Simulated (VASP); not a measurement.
Ti2TeS: single point with PBE

Ti2TeS:

```xyz
4
Lattice="3.4607 0.0000 0.0000 -1.7303 2.9970 0.0000 0.0000 0.0000 6.9382" Properties=species:S:1:pos:R:3 pbc="T T T"
Ti    0.0000    1.9980    5.0065
Ti    0.0000    1.9980    1.9317
Te    0.0000    0.0000    0.0000
S     0.0000    0.0000    3.4691
```

- Program: VASP 6.6.1
- Task: single point
- Functional: PBE
- Potentials or basis: VASP PAW PBE potentials, release 64 (Ti_sv, Te, S)
- Cutoff: 500 eV
- k mesh: 5 × 5 × 2
- Occupations: gaussian, width 0.15 eV
- Spin: collinear spin
- Starting moments: [1.0, 1.0, 0.0, 0.0] μB
- Dipole correction: no
- Further INCAR settings: ALGO = Normal; EDIFF = 1e-06; NBANDS = 30

```
Pressure                                              : 0.0 GPa
Largest force                                         : 0.005 eV/Å
Band gap on the k mesh                                : zero (filled and empty bands overlap)
Net moment                                            : 0.00 μB per cell
Valence electrons inside the program's atomic spheres : Ti 10.23; Te 3.54; S 3.73
```

Forces on the atoms (eV/Å):
```
Ti   0.000  0.000  0.005
Ti   0.000  0.000 -0.005
Te   0.000  0.000  0.000
S    0.000  0.000  0.000
```

Stress tensor (GPa, compression positive):
```
-0.12  0.00  0.00
 0.00 -0.12  0.00
 0.00  0.00  0.09
```

Levels at points of the mesh, in eV from the Fermi level:
Spin up:
```tsv
k point	band 14	band 15	band 16	band 17	band 18	band 19	band 20	band 21	band 22	band 23
(0.00, 0.00, 0.00)	-2.72	-1.87	-1.17	-1.17	-0.05	-0.05	1.00	1.00	1.43	2.03
(0.00, 0.00, 0.50)	-3.46	-1.09	-1.09	-0.71	0.01	0.01	0.31	0.31	0.86	2.41
```
Spin down:
| k point | band 15 | band 16 | band 17 | band 18 | band 19 | band 20 | band 21 | band 22 |
| --- | --- | --- | --- | --- | --- | --- | --- | --- |
| (0.00, 0.00, 0.00) | -1.87 | -1.17 | -1.17 | -0.05 | -0.05 | 1.00 | 1.00 | 1.43 |
| (0.00, 0.00, 0.50) | -1.09 | -1.09 | -0.71 | 0.01 | 0.01 | 0.31 | 0.31 | 0.86 |

Wall time 28 s on 1 thread of Intel(R) Xeon(R) Processor (Emerald Rapids), on a shared host, peak memory 0.24 GiB.

Caveat: the k points lie up to 0.45 Å⁻¹ apart; spin-orbit coupling is left out, which moves the levels of the heavy elements.
